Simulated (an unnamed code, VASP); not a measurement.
## Ta: VASP beside the unnamed code

File INCAR:

```
PREC = Accurate
ENCUT = 500
EDIFF = 1E-6
ISMEAR = 0
SIGMA = 0.1
LREAL = False
LASPH = True
NELM = 120
ALGO = Normal
ISIF = 2
LWAVE = False
LCHARG = True
GGA = PS
LELF = True
LVHAR = True
NBANDS = 54
GGA_COMPAT = False
```

File KPOINTS:

```
Automatic mesh
0
Gamma
  18 18 3
```

File POSCAR:

```
Ta
1.0
    2.9436225088      0.0000000000      0.0000000000
   -1.4718112544      2.5492518718      0.0000000000
    0.0000000000      0.0000000000     20.0280268319
Ta
8
Direct
    0.0000000000      0.0000000000      0.0000000000
    0.3333333333      0.6666666667      0.1250000000
    0.0000000000      0.0000000000      0.2500000000
    0.6666666667      0.3333333333      0.3750000000
    0.0000000000      0.0000000000      0.5000000000
    0.3333333333      0.6666666667      0.6250000000
    0.0000000000      0.0000000000      0.7500000000
    0.6666666667      0.3333333333      0.8750000000
```

Input for the unnamed code:

```yaml
crystal:
  lattice:
    - [2.9436225088, 0.0, 0.0]
    - [-1.4718112544, 2.5492518718, 0.0]
    - [0.0, 0.0, 20.0280268319]
  atoms:
    - { symbol: Ta, position: [0.0, 0.0, 0.0] }
    - { symbol: Ta, position: [0.3333333333, 0.6666666667, 0.125] }
    - { symbol: Ta, position: [0.0, 0.0, 0.25] }
    - { symbol: Ta, position: [0.6666666667, 0.3333333333, 0.375] }
    - { symbol: Ta, position: [0.0, 0.0, 0.5] }
    - { symbol: Ta, position: [0.3333333333, 0.6666666667, 0.625] }
    - { symbol: Ta, position: [0.0, 0.0, 0.75] }
    - { symbol: Ta, position: [0.6666666667, 0.3333333333, 0.875] }
basis:
  ecutwfc: 420
kpoints:
  mp_grid: { grid: [18, 18, 3] }
hamiltonian:
  xc: pbesol
scf:
  occupations: { method: gaussian, width: 0.1 }
  mixing: { preconditioner: ldos }
output:
  forces: true
  eigenvalues: true
  stress: true
```

Alike in both runs: task single point; functional PBEsol; k mesh 18 × 18 × 3; occupations gaussian, width 0.1 eV; no spin polarisation.

|  | VASP | unnamed code |
| --- | --- | --- |
| version | VASP 6.6.1 | unnamed code |
| potentials or method | VASP PAW PBE potentials, release 64 (Ta_pv) | scalar-relativistic, plane waves, PAW |
| plane-wave cutoff (eV) | 500 | 420 |
| valence electrons in the cell | 88 | 104 |

```tsv
	VASP	unnamed code	unnamed code less VASP
gap on the k mesh at the Fermi level (eV)	none	none	-
pressure (GPa)	-6.3	-6.4	-0.05
traceless stress, the component that is largest in VASP (GPa)	0.35	0.33	-0.012
```

VASP's potentials were made for PBE, not for PBEsol. A gap of «none» marks a metal or a gap that the smearing closes. VASP's potentials hold 88 valence electrons a cell and the unnamed code's 104, so a difference there can come from the potentials and not from the codes.

Spin-orbit coupling is off throughout.

Time and hardware:

|  | VASP | unnamed code |
| --- | --- | --- |
| wall time | not given | 59 s |
| run on | 1 core | 1 thread |
| processor | virtual AMD Turin | Intel Xeon at 2.5 GHz (Skylake/Cascade Lake) |
| launch command | `mpirun -np 1 vasp_std > vasp.out` | `dft run input.yaml --threads 1 --pin off --max-ram 2560MiB --backend cpu --events-out ev --progress --plain --runs-dir out` |

Each time is that of a single run on a host shared with other jobs, which can slow it. A time includes anything else that the run computed. The unnamed code was a development build. These times show the scale of the cost.
